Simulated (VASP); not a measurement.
# MoSe2 (P6_3/mmc) in VASP: phonons with PBE+D3(BJ)

Aim: the phonons of MoSe2 with PBE+D3(BJ).

Everything below comes from runs of VASP 6.6.1. Logs are shortened: lines on timing, memory, paths and dates and some standing lists are left out, and cuts for length are marked.

### Step 1. The cell of the first run

It takes space group P6_3/mmc (No. 194, hexagonal). The conventional cell has a = 3.265 Å, b = 3.265 Å, c = 12.570 Å, α = 90.00°, β = 90.00°, γ = 120.00°. Within 3.3 Å of Mo (site symmetry -6m2) lie 6 Se at 2.52 Å and 6 Mo at 3.26 Å. Se (site symmetry 3m) has 3 Mo at 2.52 Å and 10 Se at 3.26 to 3.49 Å within 3.5 Å.

### Step 2. Phonons, PBE+D3(BJ) (19.34 Å³/atom)

The input, INCAR:

```
SYSTEM = MoSe2
  PREC = Accurate
  ENCUT = 500
  EDIFF = 1E-8
  ISMEAR = 0
  SIGMA = 0.01
  LREAL = .False.
  LASPH = .True.
  NELM = 120
  ALGO = Normal
  ISIF = 2
  LWAVE = .False.
  LCHARG = .False.
  GGA = PE
  IVDW = 12
  IBRION = 6
  NFREE = 2
  POTIM = 0.015
  NSW = 1
  GGA_COMPAT = .False.
```

The input, KPOINTS:

```
regular mesh
0
Gamma
  9 9 2
  0 0 0
```

The input, POSCAR:

```
MoSe2
1.0
    3.2648287723      0.0000000000      0.0000000000
   -1.6324143861      2.8274246558      0.0000000000
    0.0000000000      0.0000000000     12.5703644200
Mo Se
2 4
Direct
    0.3333333333      0.6666666667      0.2500000000
    0.6666666667      0.3333333333      0.7500000000
    0.3333333333      0.6666666667      0.6167332248
    0.6666666667      0.3333333333      0.1167332248
    0.3333333333      0.6666666667      0.8832667752
    0.6666666667      0.3333333333      0.3832667752
```

Potentials or basis: VASP PAW PBE potentials, release 64 (Mo_sv, Se).

On the command line:

```sh
cat potpaw_PBE.64/Mo_sv/POTCAR potpaw_PBE.64/Se/POTCAR > POTCAR
mpirun -np 1 vasp_std > vasp.out
```

OUTCAR:

```text
SYSTEM = MoSe2
   PREC = Accurate
   ENCUT = 500
   EDIFF = 1E-8
   ISMEAR = 0
   LREAL = .False.
   LASPH = .True.
   NELM = 120
   ISIF = 2
   GGA = PE
   IVDW = 12
   IBRION = 6
   NFREE = 2
   POTIM = 0.015
   NSW = 1
 IVDW          = 12

 ion  position               nearest neighbor table
   1  0.333  0.667  0.250-   4 2.52   6 2.52   4 2.52   6 2.52   4 2.52   6 2.52
   2  0.667  0.333  0.750-   3 2.52   5 2.52   3 2.52   5 2.52   3 2.52   5 2.52
   3  0.333  0.667  0.617-   2 2.52   2 2.52   2 2.52
   4  0.667  0.333  0.117-   1 2.52   1 2.52   1 2.52
   5  0.333  0.667  0.883-   2 2.52   2 2.52   2 2.52
   6  0.667  0.333  0.383-   1 2.52   1 2.52   1 2.52

  LATTYP: Found a hexagonal cell.
 ALAT       =     3.2648287723
 C/A-ratio  =     3.8502369639

  Lattice vectors:

 A1 = (   3.2648287723,   0.0000000000,   0.0000000000)
 A2 = (  -1.6324143861,   2.8274246558,   0.0000000000)
 A3 = (   0.0000000000,   0.0000000000,  12.5703644200)

Analysis of symmetry for initial positions (statically):
=====================================================================
 Subroutine PRICEL returns:
 Original cell was already a primitive cell.

 Routine SETGRP: Setting up the symmetry group for a
 hexagonal supercell.

 Subroutine GETGRP returns: Found 24 space group operations
 (whereof 12 operations were pure point group operations)
 out of a pool of 24 trial point group operations.

The static configuration has the point symmetry D_3d.
 The point group associated with its full space group is D_6h.

Analysis of symmetry for dynamics (positions and initial velocities):
=====================================================================
 Subroutine PRICEL returns:
 Original cell was already a primitive cell.

 Routine SETGRP: Setting up the symmetry group for a
 hexagonal supercell.

 Subroutine GETGRP returns: Found 24 space group operations
 (whereof 12 operations were pure point group operations)
 out of a pool of 24 trial point group operations.

The dynamic configuration has the point symmetry D_3d.
 The point group associated with its full space group is D_6h.

 Subroutine INISYM returns: Found 24 space group operations
 (whereof 12 operations are pure point group operations),
 and found     1 'primitive' translations

----------------------------------------------------------------------------------------

                                     Primitive cell

  volume of cell :     116.0378

  direct lattice vectors                    reciprocal lattice vectors
     3.264828772  0.000000000  0.000000000     0.306294777  0.176839372  0.000000000
    -1.632414386  2.827424656  0.000000000     0.000000000  0.353678744  0.000000000
     0.000000000  0.000000000 12.570364420     0.000000000  0.000000000  0.079552189

  length of vectors
     3.264828772  3.264828772 12.570364420     0.353678744  0.353678744  0.079552189

  position of ions in fractional coordinates (direct lattice)
     0.333333333  0.666666667  0.250000000
     0.666666667  0.333333333  0.750000000
     0.333333333  0.666666667  0.616733225
     0.666666667  0.333333333  0.116733225
     0.333333333  0.666666667  0.883266775
     0.666666667  0.333333333  0.383266775

  ion indices of the primitive-cell ions
   primitive index   ion index
                 1           1
                 2           2
                 3           3
                 4           4
                 5           5
                 6           6

----------------------------------------------------------------------------------------

 KPOINTS: regular mesh

Automatic generation of k-mesh.
 Grid dimensions read from file:
 generate k-points for:    9    9    2

 Generating k-lattice:

  Cartesian coordinates                     Fractional coordinates (reciprocal lattice)
     0.034032753  0.019648819  0.000000000     0.111111111  0.000000000  0.000000000
     0.000000000  0.039297638  0.000000000     0.000000000  0.111111111  0.000000000
     0.000000000  0.000000000  0.039776094     0.000000000  0.000000000  0.500000000

  Length of vectors
     0.039297638  0.039297638  0.039776094

  Shift w.r.t. Gamma in fractional coordinates (k-lattice)
     0.000000000  0.000000000  0.000000000

 Subroutine IBZKPT returns following result:
 ===========================================

 Found     24 irreducible k-points:

 Following reciprocal coordinates:
            Coordinates               Weight
  0.000000  0.000000  0.000000      1.000000
  0.111111  0.000000  0.000000      6.000000
  0.222222  0.000000  0.000000      6.000000
  0.333333  0.000000  0.000000      6.000000
  0.444444  0.000000  0.000000      6.000000
  0.111111  0.111111  0.000000      6.000000
[... 16 lines left out ...]
  0.333333  0.222222  0.500000     12.000000
  0.333333  0.333333  0.500000      2.000000
   k-points           NKPTS =     24   k-points in BZ     NKDIM =     24   number of bands    NBANDS=     31
   number of dos      NEDOS =    301   number of ions     NIONS =      6
   total plane-waves  NPLWV =  55296
   dimension x,y,z NGX =    24 NGY =   24 NGZ =   96
   dimension x,y,z NGXF=    48 NGYF=   48 NGZF=  192
   ions per type =               2   4
   NGX,Y,Z   is equivalent  to a cutoff of  12.22, 12.22, 12.70 a.u.
   NGXF,Y,Z  is equivalent  to a cutoff of  24.44, 24.44, 25.39 a.u.
 SYSTEM =  MoSe2
   PREC   = accura    normal or accurate (medium, high low for compatibility)
   ISTART =      0    job   : 0-new  1-cont  2-samecut
   ICHARG =      2    charge: 1-file 2-atom 10-const
   ISPIN  =      1    spin polarized calculation?
   LNONCOLLINEAR =      F non collinear calculations
   LSORBIT =      F    spin-orbit coupling
   LASPH  =      T    aspherical Exc in radial PAW
   ENCUT  =  500.0 eV  36.75 Ry    6.06 a.u.   5.95  5.95 22.92*2*pi/ulx,y,z
   NELM   =    120;   NELMIN=  2; NELMDL= -5     # of ELM steps
   EDIFF  = 0.1E-07   stopping-criterion for ELM
   LREAL  =      F    real-space projection
   EDIFFG = 0.1E-06   stopping-criterion for IOM
   NSW    =    109    number of steps for IOM
   IBRION =      6    ionic relax: 0-MD 1-quasi-New 2-CG
   NFREE  =      2    steps in history (QN), initial steepest desc. (CG)
   ISIF   =      2    stress and relaxation
   ISYM   =      2    0-nonsym 1-usesym 2-fastsym
   POTIM  = 0.0150    time-step for ionic-motion
   TEBEG  =    0.0;   TEEND  =   0.0 temperature during run
   PSTRESS=    0.0 pullay stress
   NELECT =      52.0000    total number of electrons
   NUPDOWN=      -1.0000    fix difference up-down
   EMIN   =  10.00;   EMAX   =-10.00  energy-range for DOS
   EFERMI =   0.00;   METHOD = LEGACY
   ISMEAR =     0;   SIGMA  =   0.01  broadening in eV -4-tet -1-fermi 0-gaus
   EFERMI_NEDOS =   21; number of points for ismear=-14 and -15
   IALGO  =     38    algorithm
   IMIX   =      4    mixing-type and parameters
     AMIX     =   0.40;   BMIX     =  1.00
     AMIX_MAG =   1.60;   BMIX_MAG =  1.00
  volume/ion in A,a.u.               =      19.34       130.51
  Fermi-wavevector in a.u.,A,eV,Ry     =   1.252784  2.367418 21.353903  1.569468
  Thomas-Fermi vector in A             =   2.386668
   LORBIT       =      0    0 simple, 1 ext, 2 COOP (PROOUT), +10 PAW based schemes
   GGA     = PE    functional components
   LHFCALC =     F    Hartree Fock is set to
   AEXX    =    0.0000 exact exchange contribution
   IVDW    =    12    specifies the selected vdW correction
   LEPSILON=     F    determine dielectric tensor
   LRPA    =     F    only Hartree local field effects (RPA)
 finite differences with symmetry
 non-spin polarized calculation
 Gauss-broadening in eV      SIGMA  =   0.01
  energy-cutoff  :      500.00
  volume of cell :      116.04
 maximum number of plane-waves:      2976
 NGX is ok and might be reduce to    24

--------------------------------------- Ionic step        1  -------------------------------------------

 number of electron      51.9999995 magnetization

 Free energy of the ion-electron system (eV)
  ---------------------------------------------------
  ext. energy  EPLUGINS =         0.00000000
  ---------------------------------------------------
  free energy    TOTEN  =       -39.73921811 eV

  energy without entropy =      -39.73921811  energy(sigma->0) =      -39.73921811

------------------------ aborting loop because EDIFF is reached ----------------------------------------

 Edisp (eV)   -2.93514

 E8    (eV) :    -1.2660
[... 343 lines left out ...]
--------------------------------------- Ionic step        9  -------------------------------------------

 number of electron      51.9999995 magnetization

 Free energy of the ion-electron system (eV)
  ---------------------------------------------------
  ext. energy  EPLUGINS =         0.00000000
  ---------------------------------------------------
  free energy    TOTEN  =       -39.73800922 eV

  energy without entropy =      -39.73800922  energy(sigma->0) =      -39.73800922

 E-fermi :   7.0600     XC(G=0): -10.9589

 val. band max:        7.0039332272   @ k =   0.0000   0.0000   0.0000
 cond. band min:       7.7824504260   @ k =   0.2222   0.1111   0.0000
 fundamental gap:      0.7785171989
 Fermi energy:         7.0600237391

 k-point     1 :       0.0000    0.0000    0.0000
  band No.  band energies     occupation
      1     -54.2233      2.00000
      2     -54.2185      2.00000
      3     -28.4028      2.00000
      4     -28.3959      2.00000
      5     -28.1928      2.00000
      6     -28.1928      2.00000
[... 842 lines left out ...]
  FREE ENERGIE OF THE ION-ELECTRON SYSTEM (eV)
  ---------------------------------------------------
  free  energy   TOTEN  =       -42.6731828902 eV

  energy  without entropy=      -42.6731828902  energy(sigma->0) =      -42.67318289

 INTERNAL STRAIN TENSORS FROM DISPLACED ATOMS
 ============================================

 INTERNAL STRAIN TENSOR FOR ION    1 for displacements in x,y,z  (eV/Angst):
          X           Y           Z          XY          YZ          ZX
  --------------------------------------------------------------------------------
  x    -0.00000     0.00000     0.00000    -7.00386     0.00000     0.00000
  y    -7.00386     7.00386    -0.00000     0.00000     0.00000     0.00000
  z    -0.00000     0.00000     0.00000     0.00000     0.00000     0.00000

 INTERNAL STRAIN TENSOR FOR ION    6 for displacements in x,y,z  (eV/Angst):
          X           Y           Z          XY          YZ          ZX
  --------------------------------------------------------------------------------
  x     0.00000    -0.00000    -0.00000     3.69135    -0.00000   -12.73621
  y     3.69135    -3.69135     0.00000    -0.00000   -12.73622    -0.00000
  z    -9.67667    -9.67667   -25.49920    -0.00000     0.00000     0.00000

 Eigenvectors and eigenvalues of the dynamical matrix
 ----------------------------------------------------

   1 f  =   10.594914 THz    66.569807 2PiTHz  353.408284 cm-1    43.817023 meV
             X         Y         Z           dx          dy          dz
     -0.000000  1.884950  3.142591    -0.000000   -0.000000   -0.553572
      1.632414  0.942475  9.427773    -0.000000    0.000000    0.553572
     -0.000000  1.884950  7.752561     0.000000   -0.000000   -0.311093
      1.632414  0.942475  1.467379     0.000000    0.000000    0.311093
     -0.000000  1.884950 11.102985     0.000000    0.000000   -0.311093
      1.632414  0.942475  4.817803     0.000000    0.000000    0.311093
[... 118 lines left out ...]
  15 f  =    1.007453 THz     6.330014 2PiTHz   33.605013 cm-1     4.166489 meV
             X         Y         Z           dx          dy          dz
     -0.000000  1.884950  3.142591     0.248982   -0.355309   -0.000000
      1.632414  0.942475  9.427773    -0.248982    0.355309   -0.000000
     -0.000000  1.884950  7.752561    -0.226576    0.323334   -0.000000
      1.632414  0.942475  1.467379     0.226576   -0.323334   -0.000000
     -0.000000  1.884950 11.102985    -0.226576    0.323334   -0.000000
      1.632414  0.942475  4.817803     0.226576   -0.323334   -0.000000

  16 f/i=    0.000148 THz     0.000930 2PiTHz    0.004936 cm-1     0.000612 meV
             X         Y         Z           dx          dy          dz
     -0.000000  1.884950  3.142591     0.000000   -0.000000   -0.434706
      1.632414  0.942475  9.427773     0.000000   -0.000000   -0.434706
     -0.000000  1.884950  7.752561     0.000000   -0.000000   -0.394354
      1.632414  0.942475  1.467379     0.000000   -0.000000   -0.394354
     -0.000000  1.884950 11.102985     0.000000   -0.000000   -0.394354
      1.632414  0.942475  4.817803     0.000000   -0.000000   -0.394354

  17 f/i=    0.000854 THz     0.005363 2PiTHz    0.028472 cm-1     0.003530 meV
             X         Y         Z           dx          dy          dz
     -0.000000  1.884950  3.142591     0.030368   -0.433580    0.000000
      1.632414  0.942475  9.427773     0.030368   -0.433580    0.000000
     -0.000000  1.884950  7.752561     0.027556   -0.393426    0.000000
      1.632414  0.942475  1.467379     0.027556   -0.393426    0.000000
     -0.000000  1.884950 11.102985     0.027556   -0.393426    0.000000
      1.632414  0.942475  4.817803     0.027556   -0.393426    0.000000

  18 f/i=    0.000854 THz     0.005363 2PiTHz    0.028472 cm-1     0.003530 meV
             X         Y         Z           dx          dy          dz
     -0.000000  1.884950  3.142591    -0.433580   -0.030368    0.000000
      1.632414  0.942475  9.427773    -0.433580   -0.030368    0.000000
     -0.000000  1.884950  7.752561    -0.393426   -0.027556    0.000000
      1.632414  0.942475  1.467379    -0.393426   -0.027556    0.000000
     -0.000000  1.884950 11.102985    -0.393426   -0.027556    0.000000
      1.632414  0.942475  4.817803    -0.393426   -0.027556    0.000000

 ELASTIC MODULI CONTR FROM IONIC RELAXATION (kBar)
 Direction    XX          YY          ZZ          XY          YZ          ZX
 --------------------------------------------------------------------------------
 XX        -373.5897   -206.0526   -763.7139     -0.0000     -0.0000      0.0000
 YY        -206.0526   -373.5897   -763.7139     -0.0000      0.0000     -0.0000
 ZZ        -763.7139   -763.7139  -2012.4788     -0.0000     -0.0000      0.0000
 XY          -0.0000     -0.0000     -0.0000    -83.7685      0.0000     -0.0000
 YZ           0.0000     -0.0000     -0.0000      0.0000  -1077.4719     -0.0000
 ZX           0.0000     -0.0000      0.0000      0.0000     -0.0000  -1077.4703
 --------------------------------------------------------------------------------
```

It took 24 min on 1 thread of Intel Xeon 8259CL, shared host; peak memory 0.53 GiB.

What came out:

| Property | Result |
| --- | --- |
| Highest phonon frequency at Γ, LO-TO splitting left out | 353 cm⁻¹ |
| Dispersion energy per atom | -0.489 eV |

Phonon frequencies in cm⁻¹ (negative: imaginary):
| q point | frequencies |
| --- | --- |
| (0.000, 0.000, 0.000) | 0 0 0 34 34 59 166 166 169 169 240 248 284 284 285 285 349 353 |

Caveat: the cell stands under pressure or tension, which shifts response properties.
